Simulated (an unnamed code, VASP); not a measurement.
BaTiO3: VASP beside the unnamed code

```
CELL_PARAMETERS angstrom
2.90328 1.67621 2.38124
-2.90328 1.67621 2.38124
0.00000 -3.35242 2.38124
ATOMIC_POSITIONS crystal
Ba 0.00268 0.00268 0.00268
Ti 0.51280 0.51280 0.51280
O 0.49032 0.49032 0.98258
O 0.49032 0.98258 0.49032
O 0.98258 0.49032 0.49032
```

Change from the starting cell: strain +0.015 along x and y, +0.015 along z, atoms carried along.

Alike in both runs: task single point; functional PBE; k mesh 6 × 6 × 6; occupations gaussian, width 0.05 eV; no spin polarisation; Hubbard terms Ti d U = 4.0 eV.

|  | VASP | unnamed code |
| --- | --- | --- |
| version | VASP 6.6.1 | unnamed code |
| potentials or method | VASP PAW PBE potentials, release 64 (Ba_sv, Ti_sv, O) | scalar-relativistic, plane waves, PAW |
| plane-wave cutoff (eV) | 520 | 420 |
| valence electrons in the cell | 40 | 40 |

```tsv
	VASP	unnamed code	unnamed code less VASP
gap on the k mesh at the Fermi level (eV)	2.50	2.51	+0.014
least direct gap on the mesh (eV)	2.93	2.93	+0.001
pressure (GPa)	-3.4	-6.3	-2.92
traceless stress, the component that is largest in VASP (GPa)	-0.03	0.25	+0.275
rms of the force components (eV/Å)	0.052	0.161	+0.1091
```

The programs project onto different local orbitals, so the same U acts differently, and such runs can settle in different states. Atom by atom the forces differ by 0.210 eV/Å (rms over components).

Neither program's run includes spin-orbit coupling.

Time and hardware:

|  | VASP | unnamed code |
| --- | --- | --- |
| wall time | not given | 5.3 s |
| run on | 1 core | 2 threads |
| processor | Intel Xeon 6975P-C (Granite Rapids) | Arm Neoverse V1 |
| launch command | `mpirun -np 1 vasp_std > vasp.out` | `dft run input.yaml --threads 2 --pin off --max-ram 5120MiB --backend cpu --events-out ev --progress --plain --runs-dir out` |

Each time is that of a single run on a shared host, so it is rough. A time includes anything else that the run computed. The unnamed code was a development build. These times show the scale of the cost.
